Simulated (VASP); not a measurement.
# GeSe5 (P6/mmm) in VASP: notebook, part 2 of 2

VASP 6.6.1.

**3. Single point, PBE**

This run uses another cell than the first one, of 22.89 Å³/atom.

Input file INCAR:

```
PREC = Accurate
ENCUT = 500
EDIFF = 1E-6
ISMEAR = 0
SIGMA = 0.2
LREAL = False
LASPH = True
NELM = 120
ALGO = Normal
ISIF = 2
LWAVE = False
LCHARG = False
GGA = PE
NBANDS = 31
GGA_COMPAT = False
```

Input file KPOINTS:

```
Automatic mesh
0
Gamma
  3 3 3
```

Input file POSCAR:

```
GeSe5
1.0
    5.8213482349      0.0000000000      0.0000000000
   -2.9106741174      5.0414354557      0.0000000000
    0.0000000000      0.0000000000      4.6790742627
Ge Se
1 5
Direct
    0.0000000000      0.0000000000      0.0000000000
    0.5000000000      0.0000000000      0.5000000000
    0.5000000000      0.5000000000      0.5000000000
    0.0000000000      0.5000000000      0.5000000000
    0.3333333333      0.6666666667      0.0000000000
    0.6666666667      0.3333333333      0.0000000000
```

Potentials or basis: VASP PAW PBE potentials, release 64 (Ge_d, Se).

Run with:

```console
cat potpaw_PBE.64/Ge_d/POTCAR potpaw_PBE.64/Se/POTCAR > POTCAR
mpirun -np 1 vasp_std > vasp.out
```

OUTCAR:

```text
PREC = Accurate
   ENCUT = 500
   EDIFF = 1E-6
   ISMEAR = 0
   LREAL = False
   LASPH = True
   NELM = 120
   ISIF = 2
   GGA = PE

 ion  position               nearest neighbor table
   1  0.000  0.000  0.000-
   2  0.500  0.000  0.500-
   3  0.500  0.500  0.500-
   4  0.000  0.500  0.500-
   5  0.333  0.667  0.000-
   6  0.667  0.333  0.000-

  LATTYP: Found a hexagonal cell.
 ALAT       =     5.8213482349
 C/A-ratio  =     0.8037784503

  Lattice vectors:

 A1 = (   5.8213482349,   0.0000000000,   0.0000000000)
 A2 = (  -2.9106741174,   5.0414354557,   0.0000000000)
 A3 = (   0.0000000000,   0.0000000000,   4.6790742627)

Analysis of symmetry for initial positions (statically):
=====================================================================
 Subroutine PRICEL returns:
 Original cell was already a primitive cell.

 Routine SETGRP: Setting up the symmetry group for a
 hexagonal supercell.
[... 154 lines left out ...]

  energy without entropy =      -18.31687411  energy(sigma->0) =      -18.33617450

 E-fermi :   4.7582     XC(G=0):  -9.9730

 val. band max:        4.3691722105   @ k =   0.3333   0.0000   0.0000
 cond. band min:       4.9243827069   @ k =   0.3333   0.0000   0.0000
 fundamental gap:      0.5552104964
 Fermi energy:         4.7581796400

 k-point     1 :       0.0000    0.0000    0.0000
  band No.  band energies     occupation
      1     -21.3176      2.00000
      2     -21.3151      2.00000
      3     -21.3151      2.00000
      4     -21.3089      2.00000
      5     -21.3089      2.00000
      6     -11.3399      2.00000
[... 193 lines left out ...]
     30      11.1833      0.00000
     31      11.1870      0.00000

------------------------ aborting loop because EDIFF is reached ----------------------------------------

  FORCE on cell =-STRESS in cart. coord.  units (eV):
  Direction    XX          YY          ZZ          XY          YZ          ZX
  --------------------------------------------------------------------------------------
  -------------------------------------------------------------------------------------
  Total        0.1292695      0.1292695     -0.6221086      0.0000000     -0.0000000      0.0000000
  in kB        1.5082349      1.5082349     -7.2583689      0.0000000     -0.0000000      0.0000000
  external PRESSURE =      -1.4139664 kB  Pullay stress =       0.0000000 kB

 VOLUME and BASIS-vectors are now :
 -----------------------------------------------------------------------------
  energy-cutoff  :      500.00
  volume of cell :      137.32
      direct lattice vectors                 reciprocal lattice vectors
     5.821348235  0.000000000  0.000000000     0.171781512  0.099178102  0.000000000
    -2.910674117  5.041435456  0.000000000     0.000000000  0.198356204  0.000000000
     0.000000000  0.000000000  4.679074263     0.000000000  0.000000000  0.213717489

 POSITION                                       TOTAL-FORCE (eV/Angst)
 -----------------------------------------------------------------------------------
      0.00000      0.00000      0.00000        -0.000000      0.000000      0.000000
      2.91067      0.00000      2.33954        -0.000000      0.000000      0.000000
      1.45534      2.52072      2.33954        -0.000000      0.000000      0.000000
     -1.45534      2.52072      2.33954        -0.000000      0.000000      0.000000
     -0.00000      3.36096      0.00000        -0.000000     -0.000000      0.000000
      2.91067      1.68048      0.00000         0.000000      0.000000      0.000000
 -----------------------------------------------------------------------------------
    total drift:                               -0.000000     -0.000000      0.000000

  FREE ENERGIE OF THE ION-ELECTRON SYSTEM (eV)
  ---------------------------------------------------
  free  energy   TOTEN  =       -18.3554748918 eV

  energy  without entropy=      -18.3168741119  energy(sigma->0) =      -18.33617450
```

stdout:

```text
POSCAR found type information on POSCAR GeSe
 POSCAR found :  2 types and       6 ions
 scaLAPACK will be used
 LDA part: xc-table for (Slater+PW92), standard interpolation
 POSCAR, INCAR and KPOINTS ok, starting setup
 FFT: planning ... GRIDC
 FFT: planning ... GRID_SOFT
 FFT: planning ... GRID
 WAVECAR not read
 entering main loop
```

Run time: 27 s. Hardware: 1 thread of Intel Xeon 8481C, shared host; peak memory 0.24 GiB.

What came out:

| Item | Value |
| --- | --- |
| Free energy | -18.3555 eV |
| Pressure | -0.1 GPa |
| Band gap on the k mesh | zero (bands 22 and 23 overlap by 1.91 eV) |

Stress tensor (GPa, compression positive):
```
 0.15  0.00  0.00
 0.00  0.15  0.00
 0.00  0.00 -0.73
```

Levels at points of the mesh, in eV from the Fermi level:
| k point | band 20 | band 21 | band 22 | band 23 | band 24 | band 25 |
| --- | --- | --- | --- | --- | --- | --- |
| (0.00, 0.00, 0.00) | -2.07 | -0.94 | -0.94 | 0.73 | 0.92 | 0.92 |

Caveat: the k points lie up to 0.45 Å⁻¹ apart, too coarse for converged energies and pressures of a metal.

**4. Single point, PBE**

This run uses another cell than the first one, of 22.39 Å³/atom.

Input file INCAR:

```
PREC = Accurate ; ENCUT = 500
EDIFF = 1E-6 ; ISMEAR = 0
SIGMA = 0.2 ; LREAL = False
LASPH = True ; NELM = 120
ALGO = Normal ; ISIF = 2
LWAVE = False ; LCHARG = False
GGA = PE ; NBANDS = 31
GGA_COMPAT = False
```

Input file KPOINTS:

```
Automatic mesh
0
Gamma
  4 4 2
```

Input file POSCAR:

```
GeSe5
1.0
    5.1330989601      0.0000000030      0.0000000000
   -2.5665494826      4.4453940981      0.0000000000
    0.0000000000      0.0000000000      5.8866557388
Ge Se
1 5
Direct
    0.0000000000      0.0000000000      0.0000000000
    0.3333333333      0.6666666667      0.5000000000
    0.6666666667      0.3333333333      0.5000000000
    0.0000000000      0.0000000000      0.5000000000
    0.3333333333      0.6666666667      0.0000000000
    0.6666666667      0.3333333333      0.0000000000
```

Run with:

```console
cat potpaw_PBE.64/Ge_d/POTCAR potpaw_PBE.64/Se/POTCAR > POTCAR
mpirun -np 1 vasp_std > vasp.out
```

Wall time 43 s (1 thread of Intel Xeon 8481C, shared host); peak memory 0.26 GiB.

It converged, with:

| Item | Value |
| --- | --- |
| Free energy | -20.2079 eV |
| Pressure | -0.2 GPa |
| Band gap on the k mesh | zero (bands 22 and 23 overlap by 0.84 eV) |

Stress tensor (GPa, compression positive):
```
-0.21  0.00  0.00
 0.00 -0.21  0.00
 0.00  0.00 -0.30
```

Levels at points of the mesh, in eV from the Fermi level:
| k point | band 19 | band 20 | band 21 | band 22 | band 23 | band 24 | band 25 | band 26 |
| --- | --- | --- | --- | --- | --- | --- | --- | --- |
| (0.00, 0.00, 0.00) | -3.10 | -2.60 | -2.15 | -2.15 | 1.29 | 2.93 | 2.93 | 3.24 |
| (0.50, 0.00, 0.00) | -0.63 | -0.53 | -0.18 | 0.08 | 0.61 | 1.23 | 2.02 | 2.51 |
| (0.00, 0.00, 0.50) | -2.95 | -2.62 | -2.62 | -0.56 | -0.26 | -0.19 | 1.94 | 3.00 |
| (0.50, 0.00, 0.50) | -1.35 | -1.25 | -0.88 | -0.36 | 0.17 | 0.19 | 0.64 | 0.73 |

Caveat: the k points lie up to 0.53 Å⁻¹ apart, too coarse for converged energies and pressures of a metal.

**5. Single point, PBE**

This run uses another cell than the first one, of 36.09 Å³/atom.

Input file INCAR:

```
SYSTEM = GeSe5
PREC = Accurate
ENCUT = 500
EDIFF = 1E-6
ISMEAR = 0
SIGMA = 0.2
LREAL = .FALSE.
LASPH = .TRUE.
NELM = 120
ALGO = Normal
ISIF = 2
LWAVE = .FALSE.
LCHARG = .FALSE.
GGA = PE
NBANDS = 31
GGA_COMPAT = .FALSE.
```

Input file KPOINTS:

```
Automatic mesh
0
G
  4 4 2
  0 0 0
```

Input file POSCAR:

```
GeSe5
1.0
    5.4215673517      0.0000000029      0.0000000000
   -2.7107836784      4.6952150534      0.0000000000
    0.0000000000      0.0000000000      8.5055248239
Ge Se
1 5
Direct
    0.0000000000      0.0000000000      0.5000000000
    0.3333333333      0.6666666667      0.0000000000
    0.6666666667      0.3333333333      0.0000000000
    0.5000000000      0.0000000000      0.5000000000
    0.0000000000      0.5000000000      0.5000000000
    0.5000000000      0.5000000000      0.5000000000
```

Run with:

```console
cat potpaw_PBE.64/Ge_d/POTCAR potpaw_PBE.64/Se/POTCAR > POTCAR
mpirun -np 1 vasp_std > vasp.out
```

Run time: 51 s. Hardware: 1 thread of Intel Xeon 8481C, shared host; peak memory 0.32 GiB.

It converged, with:

| Quantity | Value |
| --- | --- |
| Free energy | -17.6013 eV |
| Pressure | 0.0 GPa |
| Band gap on the k mesh | zero (bands 22 and 23 overlap by 0.77 eV) |

Stress tensor (GPa, compression positive):
```
-0.05  0.00  0.00
 0.00 -0.05  0.00
 0.00  0.00  0.10
```

Levels at points of the mesh, in eV from the Fermi level:
```
           k point  band 20  band 21  band 22  band 23  band 24  band 25
(0.00, 0.00, 0.00)    -0.52     0.24     0.40     0.40     1.56     1.87
(0.50, 0.00, 0.00)    -0.84    -0.72    -0.37    -0.35     0.28     0.79
(0.00, 0.00, 0.50)    -0.49     0.27     0.39     0.39     1.55     1.87
(0.50, 0.00, 0.50)    -1.06    -0.68    -0.47    -0.37     0.29     0.78
```

Caveat: the k points lie up to 0.37 Å⁻¹ apart, too coarse for converged energies and pressures of a metal; this functional lacks dispersion, which binds layers or chains, so the pressure and a relaxed spacing across them are unreliable.

**6. Overview**

```tsv
cell	k mesh	gap on the mesh (eV)	pressure (GPa)
a = 8.875, b = 8.875, c = 2.804 Å, angles 90.0, 90.0, 120.0°, 6 atoms, atomic positions A	3 × 3 × 4	none	0.4
a = 5.821, b = 5.821, c = 4.679 Å, angles 90.0, 90.0, 120.0°, 6 atoms, atomic positions B	3 × 3 × 3	none	-0.1
a = 5.133, b = 5.133, c = 5.887 Å, angles 90.0, 90.0, 120.0°, 6 atoms, atomic positions C	4 × 4 × 2	none	-0.2
a = 5.422, b = 5.422, c = 8.506 Å, angles 90.0, 90.0, 120.0°, 6 atoms, atomic positions D	4 × 4 × 2	none	0.0
```

Alike in all rows: task single point; level PBE; potentials or basis VASP PAW PBE potentials, release 64 (Ge_d, Se); no spin polarisation; cutoff (eV) 500; smearing gaussian 0.2 eV.

Caveats: all runs use coarse meshes; this functional lacks dispersion, which binds layers or chains, so the pressure and a relaxed spacing across them are unreliable (at least some runs).

Absolute energies hang on the potentials; compare differences alone.

The gap in the log of VASP goes by the Fermi energy; the results here count the filled bands.